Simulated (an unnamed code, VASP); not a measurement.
## One calculation of Y, two programs

```xyz
2
Lattice="0.0000 3.7350 3.7350 3.7350 0.0000 3.7350 3.7350 3.7350 0.0000" Properties=species:S:1:pos:R:3 pbc="T T T"
Y     0.9338    0.9338    0.9338
Y     6.5363    6.5363    6.5363
```

Alike in both runs: task single point; functional BLYP; k mesh 8 × 8 × 8; occupations fermi-dirac, width 0.1 eV; no spin polarisation.

|  | VASP | unnamed code |
| --- | --- | --- |
| version | VASP 6.6.1 | unnamed code |
| potentials or method | VASP PAW PBE potentials, release 64 (Y_sv) | plane waves (420 eV) with PAW, scalar-relativistic |
| plane-wave cutoff (eV) | 520 | 420 |
| valence electrons in the cell | 22 | 22 |

|  | VASP | unnamed code | unnamed code less VASP |
| --- | --- | --- | --- |
| pressure (GPa) | 0.3 | 0.3 | +0.04 |

VASP's potentials were made for PBE, not for BLYP.

Cost of the runs:

- unnamed code: 2 s of wall time on 2 threads of an Arm Neoverse V2.

Each time is that of a single run on a host shared with other jobs, which can slow it. A time includes anything else that the run computed. The unnamed code was a development build. These times show the scale of the cost.
